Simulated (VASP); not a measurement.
The system is Zn2C.

```
CELL_PARAMETERS angstrom
0.00000 2.60373 2.56742
2.60373 0.00000 2.56742
2.60373 2.60373 0.00000
ATOMIC_POSITIONS crystal
C 0.00000 0.00000 0.00000
Zn 0.25000 0.25000 0.25000
Zn 0.75000 0.75000 0.75000
```

This cell differs from its parent crystal: epitaxial xy strain +1.0%.

Base run:

| Property | Result |
| --- | --- |
| Program | VASP 6.6.1 |
| Functional | PBE |
| Potentials or basis | VASP PAW PBE potentials, release 64 (C, Zn) |
| Cutoff | 600 eV |
| k mesh | 8 × 8 × 8 |
| Occupations | fermi-dirac, width 0.02 eV |
| Spin | no spin polarisation |

Its results: band gap on the k mesh 0.08 eV; pressure 2.5 GPa.

Question: The run is repeated on the same cell with these changes: functional from PBE to r2SCAN; cutoff from 600 eV to 660 eV. What comes out?

Answer: Band gap on the k mesh 0.01 eV; pressure -1.8 GPa.

Caveats: the structure was generated, so it needn't be the stable form of Zn2C; the PAW data sets were made with another functional, which shifts forces and pressure a little (at least some runs).

Wall times with 3 atoms in the input: PBE single point, 49 s; r2SCAN single point, 2.6 min. They ran on one MPI rank of Intel Xeon 8481C. Launch command: `mpirun -np 1 vasp_std > vasp.out`. Each time covers all that its run computed. The hosts were shared, so the times are rough.
